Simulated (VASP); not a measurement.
# ZrC (Fm-3m) in VASP: a series of runs

The runs below take ZrC through single point, with revPBE, PBEsol.

Program: VASP 6.6.1. These are calculated values, not measurements. Logs are shortened: lines on timing, memory, paths and dates and some standing lists are left out, and cuts for length are marked.

**1. The cell of the first run**

The structure is cubic, space group Fm-3m (No. 225). The conventional cell has a = 4.662 Å, b = 4.662 Å, c = 4.662 Å, α = 90.00°, β = 90.00°, γ = 90.00°. Within 3.1 Å of Zr (site symmetry m-3m) lie 6 C at 2.33 Å. Within 3.1 Å of C (site symmetry m-3m) lie 6 Zr at 2.33 Å.

**2. Single point, revPBE (12.67 Å³/atom)**

INCAR reads:

```
PREC     = Accurate       # precision mode
ENCUT    = 600            # plane-wave cutoff, eV
EDIFF    = 1E-6           # SCF threshold, eV
ISMEAR   = 0              # smearing method
SIGMA    = 0.05           # smearing width, eV
LREAL    = False          # projectors in reciprocal space
LASPH    = True           # aspherical terms in the spheres
NELM     = 120            # most SCF steps
ALGO     = Normal         # electronic algorithm
ISIF     = 2              # what is computed and relaxed
LWAVE    = False          # write WAVECAR
LCHARG   = True           # write CHGCAR
GGA      = RE             # functional
LELF     = True           # ELF
LVHAR    = True         
NBANDS   = 15             # bands
GGA_COMPAT= False
```

KPOINTS reads:

```
Automatic mesh
0
Gamma
  8 8 8
```

POSCAR reads:

```
ZrC
1.0
    0.0000000000      2.3309670591      2.3309670591
    2.3309670591      0.0000000000      2.3309670591
    2.3309670591      2.3309670591      0.0000000000
Zr C
1 1
Direct
    0.5000000000      0.5000000000      0.5000000000
    0.0000000000      0.0000000000      0.0000000000
```

Potentials or basis: VASP PAW PBE potentials, release 64 (Zr_sv, C).

Launch:

```sh
$ cat potpaw_PBE.64/Zr_sv/POTCAR potpaw_PBE.64/C/POTCAR > POTCAR
$ mpirun -np 1 vasp_std > vasp.out
```

OUTCAR:

```text
PREC = Accurate
   ENCUT = 600
   EDIFF = 1E-6
   ISMEAR = 0
   LREAL = False
   LASPH = True
   NELM = 120
   ISIF = 2
   GGA = RE

 ion  position               nearest neighbor table
   1  0.500  0.500  0.500-   2 2.33   2 2.33   2 2.33   2 2.33   2 2.33   2 2.33
   2  0.000  0.000  0.000-   1 2.33   1 2.33   1 2.33   1 2.33   1 2.33   1 2.33

  LATTYP: Found a face centered cubic cell.
 ALAT       =     4.6619341182

  Lattice vectors:

 A1 = (   0.0000000000,   2.3309670591,   2.3309670591)
 A2 = (   2.3309670591,   0.0000000000,   2.3309670591)
 A3 = (   2.3309670591,   2.3309670591,   0.0000000000)

Analysis of symmetry for initial positions (statically):
=====================================================================
 Subroutine PRICEL returns:
 Original cell was already a primitive cell.

 Routine SETGRP: Setting up the symmetry group for a
 face centered cubic supercell.

 Subroutine GETGRP returns: Found 48 space group operations
 (whereof 48 operations were pure point group operations)
 out of a pool of 48 trial point group operations.

The static configuration has the point symmetry O_h .

Analysis of symmetry for dynamics (positions and initial velocities):
=====================================================================
 Subroutine PRICEL returns:
 Original cell was already a primitive cell.

 Routine SETGRP: Setting up the symmetry group for a
 face centered cubic supercell.

 Subroutine GETGRP returns: Found 48 space group operations
 (whereof 48 operations were pure point group operations)
 out of a pool of 48 trial point group operations.

The dynamic configuration has the point symmetry O_h .

 Subroutine INISYM returns: Found 48 space group operations
 (whereof 48 operations are pure point group operations),
 and found     1 'primitive' translations

----------------------------------------------------------------------------------------

                                     Primitive cell

  volume of cell :      25.3302

  direct lattice vectors                    reciprocal lattice vectors
     0.000000000  2.330967059  2.330967059    -0.214503246  0.214503246  0.214503246
     2.330967059  0.000000000  2.330967059     0.214503246 -0.214503246  0.214503246
     2.330967059  2.330967059  0.000000000     0.214503246  0.214503246 -0.214503246

  length of vectors
     3.296485228  3.296485228  3.296485228     0.371530520  0.371530520  0.371530520

  position of ions in fractional coordinates (direct lattice)
     0.500000000  0.500000000  0.500000000
     0.000000000  0.000000000  0.000000000

  ion indices of the primitive-cell ions
   primitive index   ion index
                 1           1
                 2           2

----------------------------------------------------------------------------------------

 KPOINTS: Automatic mesh

Automatic generation of k-mesh.
 Grid dimensions read from file:
 generate k-points for:    8    8    8

 Generating k-lattice:

  Cartesian coordinates                     Fractional coordinates (reciprocal lattice)
    -0.026812906  0.026812906  0.026812906     0.125000000  0.000000000  0.000000000
     0.026812906 -0.026812906  0.026812906     0.000000000  0.125000000  0.000000000
     0.026812906  0.026812906 -0.026812906     0.000000000  0.000000000  0.125000000

  Length of vectors
     0.046441315  0.046441315  0.046441315

  Shift w.r.t. Gamma in fractional coordinates (k-lattice)
     0.000000000  0.000000000  0.000000000

 Subroutine IBZKPT returns following result:
 ===========================================

 Found     29 irreducible k-points:

 Following reciprocal coordinates:
            Coordinates               Weight
  0.000000  0.000000  0.000000      1.000000
  0.125000  0.000000  0.000000      8.000000
  0.250000  0.000000  0.000000      8.000000
  0.375000  0.000000  0.000000      8.000000
  0.500000  0.000000  0.000000      4.000000
  0.125000  0.125000  0.000000      6.000000
[... 16 lines left out ...]
  0.500000  0.250000  0.125000     48.000000
 -0.375000  0.250000  0.125000     24.000000
 [... further k-points ...]
   k-points           NKPTS =     29   k-points in BZ     NKDIM =     29   number of bands    NBANDS=     15
   number of dos      NEDOS =    301   number of ions     NIONS =      2
   total plane-waves  NPLWV =  21952
   dimension x,y,z NGX =    28 NGY =   28 NGZ =   28
   dimension x,y,z NGXF=    56 NGYF=   56 NGZF=   56
   ions per type =               1   1
   NGX,Y,Z   is equivalent  to a cutoff of  14.12, 14.12, 14.12 a.u.
   NGXF,Y,Z  is equivalent  to a cutoff of  28.24, 28.24, 28.24 a.u.
 SYSTEM =  unknown system
   PREC   = accura    normal or accurate (medium, high low for compatibility)
   ISTART =      0    job   : 0-new  1-cont  2-samecut
   ICHARG =      2    charge: 1-file 2-atom 10-const
   ISPIN  =      1    spin polarized calculation?
   LNONCOLLINEAR =      F non collinear calculations
   LSORBIT =      F    spin-orbit coupling
   LASPH  =      T    aspherical Exc in radial PAW
   ENCUT  =  600.0 eV  44.10 Ry    6.64 a.u.   6.58  6.58  6.58*2*pi/ulx,y,z
   NELM   =    120;   NELMIN=  2; NELMDL= -5     # of ELM steps
   EDIFF  = 0.1E-05   stopping-criterion for ELM
   LREAL  =      F    real-space projection
   EDIFFG = 0.1E-04   stopping-criterion for IOM
   NSW    =      0    number of steps for IOM
   IBRION =     -1    ionic relax: 0-MD 1-quasi-New 2-CG
   NFREE  =      0    steps in history (QN), initial steepest desc. (CG)
   ISIF   =      2    stress and relaxation
   ISYM   =      2    0-nonsym 1-usesym 2-fastsym
   POTIM  = 0.5000    time-step for ionic-motion
   TEBEG  =    0.0;   TEEND  =   0.0 temperature during run
   PSTRESS=    0.0 pullay stress
   NELECT =      16.0000    total number of electrons
   NUPDOWN=      -1.0000    fix difference up-down
   EMIN   =  10.00;   EMAX   =-10.00  energy-range for DOS
   EFERMI =   0.00;   METHOD = LEGACY
   ISMEAR =     0;   SIGMA  =   0.05  broadening in eV -4-tet -1-fermi 0-gaus
   EFERMI_NEDOS =   21; number of points for ismear=-14 and -15
   IALGO  =     38    algorithm
   IMIX   =      4    mixing-type and parameters
     AMIX     =   0.40;   BMIX     =  1.00
     AMIX_MAG =   1.60;   BMIX_MAG =  1.00
  volume/ion in A,a.u.               =      12.67        85.47
  Fermi-wavevector in a.u.,A,eV,Ry     =   1.404652  2.654407 26.844931  1.973047
  Thomas-Fermi vector in A             =   2.527192
   LORBIT       =      0    0 simple, 1 ext, 2 COOP (PROOUT), +10 PAW based schemes
   GGA     = RE    functional components
   LHFCALC =     F    Hartree Fock is set to
   AEXX    =    0.0000 exact exchange contribution
   IVDW    =     0    specifies the selected vdW correction
   LEPSILON=     F    determine dielectric tensor
   LRPA    =     F    only Hartree local field effects (RPA)
 non-spin polarized calculation
 Gauss-broadening in eV      SIGMA  =   0.05
  energy-cutoff  :      600.00
  volume of cell :       25.33
 maximum number of plane-waves:       877
 NGX is ok and might be reduce to    28

 number of electron      16.0000000 magnetization

 Free energy of the ion-electron system (eV)
  ---------------------------------------------------
  ext. energy  EPLUGINS =         0.00000000
  ---------------------------------------------------
  free energy    TOTEN  =       -18.68493236 eV

  energy without entropy =      -18.68420769  energy(sigma->0) =      -18.68457003

 E-fermi :   9.9087     XC(G=0): -12.2039

 val. band max:        9.9073291656   @ k =   0.1250   0.1250   0.0000
 cond. band min:      10.0548751603   @ k =   0.5000   0.5000   0.0000
 fundamental gap:      0.1475459947
 Fermi energy:         9.9086868720

 k-point     1 :       0.0000    0.0000    0.0000
  band No.  band energies     occupation
      1     -38.0678      2.00000
      2     -15.7601      2.00000
      3     -15.7601      2.00000
      4     -15.7601      2.00000
      5      -1.4614      2.00000
      6      10.9139      0.00000
      7      10.9139      0.00000
      8      10.9139      0.00000
      9      11.0814      0.00000
     10      11.0814      0.00000
     11      11.0814      0.00000
     12      12.8463      0.00000
     13      12.8463      0.00000
     14      17.5572      0.00000
     15      20.4783      0.00000

 k-point     2 :       0.1250    0.0000    0.0000
  band No.  band energies     occupation
      1     -38.0513      2.00000
      2     -15.9067      2.00000
      3     -15.7727      2.00000
      4     -15.7727      2.00000
      5      -1.1003      2.00000
      6       9.1930      2.00000
      7       9.5599      2.00000
      8       9.5599      2.00000
      9      11.5964      0.00000
     10      11.5964      0.00000
     11      12.0674      0.00000
     12      14.4375      0.00000
     13      14.4375      0.00000
     14      18.2582      0.00000
     15      21.4322      0.00000

 k-point     3 :       0.2500    0.0000    0.0000
  band No.  band energies     occupation
      1     -38.0114      2.00000
      2     -16.2446      2.00000
      3     -15.8028      2.00000
      4     -15.8028      2.00000
      5      -0.1579      2.00000
      6       7.1838      2.00000
      7       8.1526      2.00000
      8       8.1526      2.00000
      9      12.5959      0.00000
     10      12.5959      0.00000
     11      12.8174      0.00000
     12      16.9273      0.00000
     13      16.9273      0.00000
     14      19.3024      0.00000
     15      23.2667      0.00000
[... 343 lines left out ...]
 k-point    23 :       0.5000    0.2500    0.1250
  band No.  band energies     occupation
      1     -37.9492      2.00000
      2     -16.4748      2.00000
      3     -16.0627      2.00000
      4     -15.8980      2.00000
      5       0.7565      2.00000
      6       5.8766      2.00000
      7       7.4797      2.00000
      8       7.7961      2.00000
      9      12.3117      0.00000
     10      14.7278      0.00000
     11      15.1893      0.00000
     12      16.8340      0.00000
     13      18.9614      0.00000
     14      20.9341      0.00000
     15      24.0579      0.00000

 k-point    24 :      -0.3750    0.2500    0.1250
  band No.  band energies     occupation
      1     -37.9357      2.00000
      2     -16.5472      2.00000
      3     -16.0855      2.00000
      4     -15.9257      2.00000
      5       0.9920      2.00000
      6       5.6467      2.00000
      7       7.4154      2.00000
      8       7.5093      2.00000
      9      13.4319      0.00000
     10      13.8803      0.00000
     11      15.3971      0.00000
     12      18.2359      0.00000
     13      19.0064      0.00000
     14      20.4508      0.00000
     15      23.9690      0.00000

 [... further k-points ...]

------------------------ aborting loop because EDIFF is reached ----------------------------------------

  FORCE on cell =-STRESS in cart. coord.  units (eV):
  Direction    XX          YY          ZZ          XY          YZ          ZX
  --------------------------------------------------------------------------------------
  -------------------------------------------------------------------------------------
  Total        1.5350252      1.5350252      1.5350252      0.0000000     -0.0000000     -0.0000000
  in kB       97.0929508     97.0929508     97.0929508      0.0000000     -0.0000000     -0.0000000
  external PRESSURE =      97.0929508 kB  Pullay stress =       0.0000000 kB

 VOLUME and BASIS-vectors are now :
 -----------------------------------------------------------------------------
  energy-cutoff  :      600.00
  volume of cell :       25.33
      direct lattice vectors                 reciprocal lattice vectors
     0.000000000  2.330967059  2.330967059    -0.214503246  0.214503246  0.214503246
     2.330967059  0.000000000  2.330967059     0.214503246 -0.214503246  0.214503246
     2.330967059  2.330967059  0.000000000     0.214503246  0.214503246 -0.214503246

 POSITION                                       TOTAL-FORCE (eV/Angst)
 -----------------------------------------------------------------------------------
      2.33097      2.33097      2.33097        -0.000000      0.000000     -0.000000
      0.00000      0.00000      0.00000         0.000000     -0.000000      0.000000
 -----------------------------------------------------------------------------------
    total drift:                                0.000000      0.000000      0.000000

  FREE ENERGIE OF THE ION-ELECTRON SYSTEM (eV)
  ---------------------------------------------------
  free  energy   TOTEN  =       -18.6849323600 eV

  energy  without entropy=      -18.6842076910  energy(sigma->0) =      -18.68457003
```

Run time: 13 s. Hardware: 1 thread of Intel Xeon 8481C, shared host; peak memory 0.16 GiB.

What came out:

| Item | Value |
| --- | --- |
| Free energy | -18.6849 eV |
| Pressure | 9.7 GPa |
| Band gap on the k mesh | zero (bands 8 and 9 overlap by 1.32 eV) |

Levels at points of the mesh, in eV from the Fermi level:
| k point | band 5 | band 6 | band 7 | band 8 | band 9 | band 10 | band 11 | band 12 |
| --- | --- | --- | --- | --- | --- | --- | --- | --- |
| (0.00, 0.00, 0.00) | -11.37 | 1.01 | 1.01 | 1.01 | 1.17 | 1.17 | 1.17 | 2.94 |
| (0.50, 0.00, 0.00) | -8.19 | -5.33 | -2.96 | -2.96 | 4.70 | 4.70 | 5.56 | 6.69 |
| (0.50, 0.50, 0.00) | -10.24 | -1.97 | -1.77 | 0.15 | 0.15 | 4.63 | 5.91 | 5.91 |

Caveat: the cell stands under pressure; the PAW data sets were made with another functional, which shifts forces and pressure a little.

**3. Single point, PBEsol (12.59 Å³/atom)**

This run uses another cell than the first one, of 12.59 Å³/atom.

INCAR reads:

```
ALGO = Normal ; EDIFF = 1E-6
ENCUT = 600 ; GGA = PS
GGA_COMPAT = F ; ISIF = 2
ISMEAR = 0 ; LASPH = T
LCHARG = T ; LELF = T
LREAL = F ; LVHAR = T
LWAVE = F ; NBANDS = 15
NELM = 120 ; PREC = Accurate
SIGMA = 0.05
```

KPOINTS reads:

```
k-points
0
Gamma
  8 8 8
```

POSCAR reads:

```
ZrC
1.0
    0.0000000000      2.3261198852      2.3261198852
    2.3261198852      0.0000000000      2.3261198852
    2.3261198852      2.3261198852      0.0000000000
Zr C
1 1
Direct
    0.5000000000      0.5000000000      0.5000000000
    0.0000000000      0.0000000000      0.0000000000
```

Potentials or basis: VASP PAW PBE potentials, release 64 (Zr_sv, C).

Launch:

```sh
$ cat potpaw_PBE.64/Zr_sv/POTCAR potpaw_PBE.64/C/POTCAR > POTCAR
$ mpirun -np 1 vasp_std > vasp.out
```

OUTCAR:

```text
EDIFF = 1E-6
   ENCUT = 600
   GGA = PS
   ISIF = 2
   ISMEAR = 0
   LASPH = T
   LREAL = F
   NELM = 120
   PREC = Accurate

 ion  position               nearest neighbor table
   1  0.500  0.500  0.500-   2 2.33   2 2.33   2 2.33   2 2.33   2 2.33   2 2.33
   2  0.000  0.000  0.000-   1 2.33   1 2.33   1 2.33   1 2.33   1 2.33   1 2.33

  LATTYP: Found a face centered cubic cell.
 ALAT       =     4.6522397704

  Lattice vectors:

[... 619 lines left out ...]

------------------------ aborting loop because EDIFF is reached ----------------------------------------

  FORCE on cell =-STRESS in cart. coord.  units (eV):
  Direction    XX          YY          ZZ          XY          YZ          ZX
  --------------------------------------------------------------------------------------
  -------------------------------------------------------------------------------------
  Total        0.4591351      0.4591351      0.4591351      0.0000000      0.0000000      0.0000000
  in kB       29.2229974     29.2229974     29.2229974      0.0000000      0.0000000      0.0000000
  external PRESSURE =      29.2229974 kB  Pullay stress =       0.0000000 kB

 VOLUME and BASIS-vectors are now :
 -----------------------------------------------------------------------------
  energy-cutoff  :      600.00
  volume of cell :       25.17
      direct lattice vectors                 reciprocal lattice vectors
     0.000000000  2.326119885  2.326119885    -0.214950228  0.214950228  0.214950228
     2.326119885  0.000000000  2.326119885     0.214950228 -0.214950228  0.214950228
     2.326119885  2.326119885  0.000000000     0.214950228  0.214950228 -0.214950228

 POSITION                                       TOTAL-FORCE (eV/Angst)
 -----------------------------------------------------------------------------------
      2.32612      2.32612      2.32612         0.000000      0.000000      0.000000
      0.00000      0.00000      0.00000        -0.000000     -0.000000      0.000000
 -----------------------------------------------------------------------------------
    total drift:                                0.000000      0.000000      0.000000

  FREE ENERGIE OF THE ION-ELECTRON SYSTEM (eV)
  ---------------------------------------------------
  free  energy   TOTEN  =       -20.5681659958 eV

  energy  without entropy=      -20.5673207852  energy(sigma->0) =      -20.56774339
```

Wall time 19 s (1 thread of AMD EPYC (Zen 3), shared host); peak memory 0.13 GiB.

What came out:

- Free energy: -20.5682 eV
- Pressure: 2.9 GPa
- Band gap on the k mesh: zero (bands 8 and 9 overlap by 1.34 eV)

Levels at points of the mesh, in eV from the Fermi level:
```
           k point  band 5  band 6  band 7  band 8  band 9  band 10  band 11  band 12
(0.00, 0.00, 0.00)  -11.32    1.03    1.03    1.03    1.13     1.13     1.13     2.96
(0.50, 0.00, 0.00)   -8.04   -5.39   -2.98   -2.98    4.74     4.74     5.60     6.68
(0.50, 0.50, 0.00)  -10.16   -1.94   -1.85    0.18    0.18     4.70     5.97     5.97
```

Caveat: the PAW data sets were made with another functional, which shifts forces and pressure a little.

(Part 1 of 2 ends here.)

The gap in the log of VASP goes by the Fermi energy; the results here count the filled bands.